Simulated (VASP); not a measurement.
A run of VASP 6.6.1 is set up as follows.

File INCAR:

```
SYSTEM = Pt
PREC = Accurate
ENCUT = 500
EDIFF = 1E-6
ISMEAR = 0
SIGMA = 0.1
LREAL = .False.
LASPH = .True.
NELM = 120
ALGO = Normal
ISIF = 2
LWAVE = .False.
LCHARG = .True.
GGA = CA
LELF = .True.
LVHAR = .True.
NBANDS = 11
GGA_COMPAT = .False.
```

File KPOINTS:

```
regular mesh
0
Gamma
  18 18 18
  0 0 0
```

Contents of POSCAR:

```
Pt
1.0
    0.0000000000      1.9467946926      1.9467946926
    1.9467946926      0.0000000000      1.9467946926
    1.9467946926      1.9467946926      0.0000000000
Pt
1
Direct
    0.0000000000      0.0000000000      0.0000000000
```

Potentials or basis: VASP PAW LDA potentials, release 64 (Pt).

Launch:

```console
$ cat potpaw_LDA.64/Pt/POTCAR > POTCAR
$ mpirun -np 1 vasp_std > vasp.out
```

Q: What does it give for the pressure?

A: 0.8 GPa.

Q: What does it give for the band gap on the k mesh?

A: Zero (bands 5 and 6 overlap by 2.32 eV).

Caveat: spin-orbit coupling is left out, which moves the levels of the heavy elements.

The LDA single point behind this took 20 s (wall time) on one MPI rank of Intel Xeon (Emerald Rapids). The host was shared with other jobs, which can slow a run.
